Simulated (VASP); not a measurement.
# ScCd2P2 in VASP: notebook

ScCd2P2 is run at these levels: PBE+U; tasks: single point.

Everything below comes from runs of VASP 6.6.1. Logs are shortened: lines on timing, memory, paths and dates and some standing lists are left out, and cuts for length are marked.

## Step 1: The cell of the first run

The cell holds a disordered packing, 5 atoms: a = 5.890 Å, b = 5.010 Å, c = 4.782 Å, α = 97.24°, β = 69.63°, γ = 69.31°.

## Step 2: Single point, PBE+U

File INCAR:

```
PREC = Accurate
ENCUT = 520
EDIFF = 1E-7
ISMEAR = 0
SIGMA = 0.1
LREAL = F
LASPH = T
NELM = 150
ALGO = Normal
ISIF = 2
LWAVE = F
LCHARG = F
LMAXMIX = 4
LDAU = T
LDAUTYPE = 2
LDAUL = -1 -1 2
LDAUU = 0 0 6
LDAUJ = 0 0 0
LDAUPRINT = 1
GGA = PE
NBANDS = 30
```

File KPOINTS:

```
regular mesh
0
Gamma
  3 3 4
```

File POSCAR:

```
ScCd2P2
1.0
    5.7299130000      1.2159300000      0.6161380000
    0.8625020000      4.8811750000     -0.7307630000
    1.2458780000     -0.1480830000      4.6144380000
Cd P Sc
2 2 1
Direct
    0.5244472765      0.5126352054      0.0687136645
    0.8939658689      0.2867874636      0.3870985643
    0.0953509163      0.8064155991      0.5828873114
    0.9738611635      0.7591791909      0.1285123332
    0.4249430317      0.0118617433      0.7134122451
```

Potentials or basis: VASP PAW PBE potentials, release 64 (Cd, P, Sc_sv).

Started as:

```sh
$ cat potpaw_PBE.64/Cd/POTCAR potpaw_PBE.64/P/POTCAR potpaw_PBE.64/Sc_sv/POTCAR > POTCAR
$ mpirun -np 1 vasp_std > vasp.out
```

OUTCAR:

```text
PREC = Accurate
   ENCUT = 520
   EDIFF = 1E-7
   ISMEAR = 0
   LREAL = F
   LASPH = T
   NELM = 150
   ISIF = 2
   GGA = PE

 ion  position               nearest neighbor table
   1  0.524  0.513  0.069-   3 2.59   4 2.93   2 3.01   2 3.06   5 3.19   5 3.20   4 3.37   5 3.44

   2  0.894  0.287  0.387-   4 2.57   3 2.72   4 2.91   1 3.01   1 3.06   5 3.30   5 3.43   5 3.49

   3  0.095  0.806  0.583-   4 2.52   4 2.52   1 2.59   5 2.70   2 2.72
   4  0.974  0.759  0.129-   3 2.52   3 2.52   2 2.57   2 2.91   1 2.93   5 3.13   1 3.37
   5  0.425  0.012  0.713-   3 2.70   4 3.13   1 3.19   1 3.20   2 3.30   2 3.43   1 3.44   2 3.49

  LATTYP: Found a triclinic cell.
 ALAT       =     5.0103686135
 B/A-ratio  =     1.2923930237
 C/A-ratio  =     1.2295785040
 COS(alpha) =     0.0095745287
 COS(beta)  =     0.4356512771
 COS(gamma) =     0.6806654004

  Lattice vectors:

 A1 = (   0.8625020000,   4.8811750000,  -0.7307630000)
 A2 = (   2.1083800000,   4.7330920000,   3.8836750000)
 A3 = (   4.4840350000,   1.3640130000,  -3.9983000000)

Analysis of symmetry for initial positions (statically):
=====================================================================
 Subroutine PRICEL returns:
 Original cell was already a primitive cell.

 Routine SETGRP: Setting up the symmetry group for a
 triclinic supercell.

 Subroutine GETGRP returns: Found  1 space group operations
 (whereof  1 operations were pure point group operations)
 out of a pool of  2 trial point group operations.

The static configuration has the point symmetry C_1 .

Analysis of symmetry for dynamics (positions and initial velocities):
=====================================================================
 Subroutine PRICEL returns:
 Original cell was already a primitive cell.

 Routine SETGRP: Setting up the symmetry group for a
 triclinic supercell.

 Subroutine GETGRP returns: Found  1 space group operations
 (whereof  1 operations were pure point group operations)
 out of a pool of  2 trial point group operations.

The dynamic configuration has the point symmetry C_1 .

 Subroutine INISYM returns: Found  1 space group operations
 (whereof  1 operations are pure point group operations),
 and found     1 'primitive' translations

----------------------------------------------------------------------------------------

                                     Primitive cell

  volume of cell :     118.6678

  direct lattice vectors                    reciprocal lattice vectors
     5.729913000  1.215930000  0.616138000     0.188894284 -0.041210878 -0.052323135
     0.862502000  4.881175000 -0.730763000    -0.048050727  0.216340906  0.019916131
     1.245878000 -0.148083000  4.614438000    -0.032831439  0.039763351  0.226851513

  length of vectors
     5.889822984  5.010368613  4.781963888     0.200292530  0.222505982  0.232638425

  position of ions in fractional coordinates (direct lattice)
     0.524447276  0.512635205  0.068713665
     0.893965869  0.286787464  0.387098564
     0.095350916  0.806415599  0.582887311
     0.973861163  0.759179191  0.128512333
     0.424943032  0.011861743  0.713412245

  ion indices of the primitive-cell ions
   primitive index   ion index
                 1           1
                 2           2
                 3           3
                 4           4
                 5           5

----------------------------------------------------------------------------------------

 KPOINTS: regular mesh

Automatic generation of k-mesh.
 Grid dimensions read from file:
 generate k-points for:    3    3    4

 Generating k-lattice:

  Cartesian coordinates                     Fractional coordinates (reciprocal lattice)
     0.062964761 -0.013736959 -0.017441045     0.333333333 -0.000000000  0.000000000
    -0.016016909  0.072113635  0.006638710     0.000000000  0.333333333  0.000000000
    -0.008207860  0.009940838  0.056712878     0.000000000  0.000000000  0.250000000

  Length of vectors
     0.066764177  0.074168661  0.058159606

  Shift w.r.t. Gamma in fractional coordinates (k-lattice)
     0.000000000  0.000000000  0.000000000

 Subroutine IBZKPT returns following result:
 ===========================================

 Found     19 irreducible k-points:

 Following reciprocal coordinates:
            Coordinates               Weight
  0.000000  0.000000  0.000000      1.000000
  0.333333  0.000000 -0.000000      2.000000
 -0.000000  0.333333  0.000000      2.000000
  0.333333  0.333333 -0.000000      2.000000
 -0.333333  0.333333  0.000000      2.000000
  0.000000 -0.000000  0.250000      2.000000
[... 11 lines left out ...]
  0.333333  0.333333  0.500000      2.000000
 -0.333333  0.333333  0.500000      2.000000
   k-points           NKPTS =     19   k-points in BZ     NKDIM =     19   number of bands    NBANDS=     30
   number of dos      NEDOS =    301   number of ions     NIONS =      5
   total plane-waves  NPLWV =  69120
   dimension x,y,z NGX =    48 NGY =   40 NGZ =   36
   dimension x,y,z NGXF=    96 NGYF=   80 NGZF=   72
   ions per type =               2   2   1
   NGX,Y,Z   is equivalent  to a cutoff of  13.55, 13.27, 12.52 a.u.
   NGXF,Y,Z  is equivalent  to a cutoff of  27.10, 26.54, 25.03 a.u.
 SYSTEM =  unknown system
   PREC   = accura    normal or accurate (medium, high low for compatibility)
   ISTART =      0    job   : 0-new  1-cont  2-samecut
   ICHARG =      2    charge: 1-file 2-atom 10-const
   ISPIN  =      1    spin polarized calculation?
   LNONCOLLINEAR =      F non collinear calculations
   LSORBIT =      F    spin-orbit coupling
   LASPH  =      T    aspherical Exc in radial PAW
   ENCUT  =  520.0 eV  38.22 Ry    6.18 a.u.  10.95  9.32  8.89*2*pi/ulx,y,z
   NELM   =    150;   NELMIN=  2; NELMDL= -5     # of ELM steps
   EDIFF  = 0.1E-06   stopping-criterion for ELM
   LREAL  =      F    real-space projection
   EDIFFG = 0.1E-05   stopping-criterion for IOM
   NSW    =      0    number of steps for IOM
   IBRION =     -1    ionic relax: 0-MD 1-quasi-New 2-CG
   NFREE  =      0    steps in history (QN), initial steepest desc. (CG)
   ISIF   =      2    stress and relaxation
   ISYM   =      2    0-nonsym 1-usesym 2-fastsym
   POTIM  = 0.5000    time-step for ionic-motion
   TEBEG  =    0.0;   TEEND  =   0.0 temperature during run
   PSTRESS=    0.0 pullay stress
   NELECT =      45.0000    total number of electrons
   NUPDOWN=      -1.0000    fix difference up-down
   EMIN   =  10.00;   EMAX   =-10.00  energy-range for DOS
   EFERMI =   0.00;   METHOD = LEGACY
   ISMEAR =     0;   SIGMA  =   0.10  broadening in eV -4-tet -1-fermi 0-gaus
   EFERMI_NEDOS =   21; number of points for ismear=-14 and -15
   IALGO  =     38    algorithm
   IMIX   =      4    mixing-type and parameters
     AMIX     =   0.40;   BMIX     =  1.00
     AMIX_MAG =   1.60;   BMIX_MAG =  1.00
  volume/ion in A,a.u.               =      23.73       160.16
  Fermi-wavevector in a.u.,A,eV,Ry     =   1.184954  2.239238 19.104149  1.404115
  Thomas-Fermi vector in A             =   2.321157
   LORBIT       =      0    0 simple, 1 ext, 2 COOP (PROOUT), +10 PAW based schemes
 LDA+U is selected, type is set to LDAUTYPE =  2
   angular momentum for each species LDAUL =    -1   -1    2
   U (eV)           for each species LDAUU =   0.0  0.0  6.0
   J (eV)           for each species LDAUJ =   0.0  0.0  0.0
   GGA     = PE    functional components
   LHFCALC =     F    Hartree Fock is set to
   AEXX    =    0.0000 exact exchange contribution
   IVDW    =     0    specifies the selected vdW correction
   LEPSILON=     F    determine dielectric tensor
   LRPA    =     F    only Hartree local field effects (RPA)
 non-spin polarized calculation
 Gauss-broadening in eV      SIGMA  =   0.10
  energy-cutoff  :      520.00
  volume of cell :      118.67
 maximum number of plane-waves:      3213
 NGX is ok and might be reduce to    48

atom =   5  type =  3  l = 2

 onsite density matrix

spin component  1

  0.0771  0.0111 -0.0264  0.0146  0.0167
  0.0111  0.0445 -0.0084 -0.0026  0.0022
 -0.0264 -0.0084  0.0581 -0.0081 -0.0134
  0.0146 -0.0026 -0.0081  0.0680 -0.0069
  0.0167  0.0022 -0.0134 -0.0069  0.0604

spin component  2

  0.0771  0.0111 -0.0264  0.0146  0.0167
  0.0111  0.0445 -0.0084 -0.0026  0.0022
 -0.0264 -0.0084  0.0581 -0.0081 -0.0134
  0.0146 -0.0026 -0.0081  0.0680 -0.0069
  0.0167  0.0022 -0.0134 -0.0069  0.0604

 occupancies and eigenvectors

  o =  0.0362  v =  0.2989 -0.7193 -0.3019 -0.3639 -0.4120  0.0000  0.0000  0.0000  0.0000  0.0000      0.0000  0.0000  0.0000  0.0000  0.0000  0.0000  0.0000  0.0000  0.0000  0.0000
  o =  0.0362  v =  0.0000  0.0000  0.0000  0.0000  0.0000  0.2989 -0.7193 -0.3019 -0.3639 -0.4120      0.0000  0.0000  0.0000  0.0000  0.0000  0.0000  0.0000  0.0000  0.0000  0.0000
  o =  0.0394  v =  0.5992 -0.0478  0.7950 -0.0814  0.0074  0.0000  0.0000  0.0000  0.0000  0.0000      0.0000  0.0000  0.0000  0.0000  0.0000  0.0000  0.0000  0.0000  0.0000  0.0000
  o =  0.0394  v =  0.0000  0.0000  0.0000  0.0000  0.0000  0.5992 -0.0478  0.7950 -0.0814  0.0074      0.0000  0.0000  0.0000  0.0000  0.0000  0.0000  0.0000  0.0000  0.0000  0.0000
  o =  0.0481  v =  0.1750  0.6557 -0.1186 -0.3147 -0.6530  0.0000  0.0000  0.0000  0.0000  0.0000      0.0000  0.0000  0.0000  0.0000  0.0000  0.0000  0.0000  0.0000  0.0000  0.0000
  o =  0.0481  v =  0.0000  0.0000  0.0000  0.0000  0.0000  0.1750  0.6557 -0.1186 -0.3147 -0.6530      0.0000  0.0000  0.0000  0.0000  0.0000  0.0000  0.0000  0.0000  0.0000  0.0000
  o =  0.0726  v =  0.0000  0.0000  0.0000  0.0000  0.0000  0.0213 -0.1308  0.0660  0.8300 -0.5377      0.0000  0.0000  0.0000  0.0000  0.0000  0.0000  0.0000  0.0000  0.0000  0.0000
  o =  0.0726  v =  0.0213 -0.1308  0.0660  0.8300 -0.5377  0.0000  0.0000  0.0000  0.0000  0.0000      0.0000  0.0000  0.0000  0.0000  0.0000  0.0000  0.0000  0.0000  0.0000  0.0000
  o =  0.1118  v =  0.0000  0.0000  0.0000  0.0000  0.0000 -0.7215 -0.1825  0.5083 -0.2702 -0.3388      0.0000  0.0000  0.0000  0.0000  0.0000  0.0000  0.0000  0.0000  0.0000  0.0000
  o =  0.1118  v = -0.7215 -0.1825  0.5083 -0.2702 -0.3388  0.0000  0.0000  0.0000  0.0000  0.0000      0.0000  0.0000  0.0000  0.0000  0.0000  0.0000  0.0000  0.0000  0.0000  0.0000

 number of electron      45.0000001 magnetization

 Free energy of the ion-electron system (eV)
  ---------------------------------------------------
  ext. energy  EPLUGINS =         0.00000000
  ---------------------------------------------------
  free energy    TOTEN  =       -15.79127074 eV

  energy without entropy =      -15.78190048  energy(sigma->0) =      -15.78658561

 E-fermi :   3.9926     XC(G=0):  -9.8316

 val. band max:        3.9084335060   @ k =  -0.3333   0.3333   0.0000
 cond. band min:       4.0003322276   @ k =   0.3333  -0.3333   0.2500
 fundamental gap:      0.0918987216
 Fermi energy:         3.9926264804

 k-point     1 :       0.0000    0.0000    0.0000
  band No.  band energies     occupation
      1     -49.0448      2.00000
      2     -27.6286      2.00000
      3     -27.5630      2.00000
      4     -27.4536      2.00000
      5      -8.7516      2.00000
      6      -5.5433      2.00000
[... 22 lines left out ...]
     29       6.1537      0.00000
     30       6.4234      0.00000

 k-point     2 :       0.3333    0.0000   -0.0000
  band No.  band energies     occupation
      1     -49.0448      2.00000
      2     -27.6286      2.00000
      3     -27.5631      2.00000
      4     -27.4538      2.00000
      5      -8.6375      2.00000
      6      -5.5360      2.00000
[... 22 lines left out ...]
     29       6.4557      0.00000
     30       6.9810      0.00000

 k-point     3 :      -0.0000    0.3333    0.0000
  band No.  band energies     occupation
      1     -49.0448      2.00000
      2     -27.6291      2.00000
      3     -27.5631      2.00000
      4     -27.4538      2.00000
      5      -8.5466      2.00000
      6      -5.6347      2.00000
[... 517 lines left out ...]
     29       6.2804      0.00000
     30       6.4784      0.00000

 k-point    19 :      -0.3333    0.3333    0.5000
  band No.  band energies     occupation
      1     -49.0448      2.00000
      2     -27.6295      2.00000
      3     -27.5642      2.00000
      4     -27.4540      2.00000
      5      -7.4638      2.00000
      6      -7.0271      2.00000
[... 22 lines left out ...]
     29       6.1222      0.00000
     30       6.3175      0.00000

------------------------ aborting loop because EDIFF is reached ----------------------------------------

  FORCE on cell =-STRESS in cart. coord.  units (eV):
  Direction    XX          YY          ZZ          XY          YZ          ZX
  --------------------------------------------------------------------------------------
  -------------------------------------------------------------------------------------
  Total       -1.4882388     -1.3945263     -2.7760388     -0.4737727      1.0044813      0.8509699
  in kB      -20.0932592    -18.8280124    -37.4803198     -6.3965788     13.5618715     11.4892579
  external PRESSURE =     -25.4671971 kB  Pullay stress =       0.0000000 kB

 VOLUME and BASIS-vectors are now :
 -----------------------------------------------------------------------------
  energy-cutoff  :      520.00
  volume of cell :      118.67
      direct lattice vectors                 reciprocal lattice vectors
     5.729913000  1.215930000  0.616138000     0.188894284 -0.041210878 -0.052323135
     0.862502000  4.881175000 -0.730763000    -0.048050727  0.216340906  0.019916131
     1.245878000 -0.148083000  4.614438000    -0.032831439  0.039763351  0.226851513

 POSITION                                       TOTAL-FORCE (eV/Angst)
 -----------------------------------------------------------------------------------
      3.53280      3.12978      0.26559         0.401086     -0.070922     -0.225187
      5.85198      2.42954      2.12748        -0.029041      0.924849      0.292856
      1.96809      3.96588      2.15915        -0.223101     -0.081473      0.854113
      6.39504      4.87080      0.63827        -0.274556     -0.731326     -0.178224
      3.33394      0.46896      3.54515         0.125613     -0.041128     -0.743558
 -----------------------------------------------------------------------------------
    total drift:                                0.000372     -0.000110      0.000086

  FREE ENERGIE OF THE ION-ELECTRON SYSTEM (eV)
  ---------------------------------------------------
  free  energy   TOTEN  =       -15.7912707362 eV

  energy  without entropy=      -15.7819004796  energy(sigma->0) =      -15.78658561
```

Wall time 95 s (1 thread of AMD EPYC (Zen 3), shared host); peak memory 0.25 GiB.

Results:

```
Free energy            : -15.7913 eV
Pressure               : -2.5 GPa
Largest force          : 0.971 eV/Å
Band gap on the k mesh : zero (an odd number of electrons rules out a gap without spin polarisation)
```

Forces on the atoms (eV/Å):
```
Cd   0.401 -0.071 -0.225
Cd  -0.029  0.925  0.293
P   -0.223 -0.081  0.854
P   -0.275 -0.731 -0.178
Sc   0.126 -0.041 -0.744
```

Eigenvalues of the final occupation matrices:
| site | spin | trace | eigenvalues |
| --- | --- | --- | --- |
| site 5 d | 1 | 0.31 | 0.04 0.04 0.05 0.07 0.11 |
| site 5 d | 2 | 0.31 | 0.04 0.04 0.05 0.07 0.11 |

Caveat: the k points lie up to 0.47 Å⁻¹ apart, too coarse for converged energies and pressures of a metal; U without spin polarisation on a metal has little footing; the U is typed as a test and isn't derived for this compound.

(Part 1 of 2 ends here.)

The gap in the log of VASP goes by the Fermi energy; the results here count the filled bands.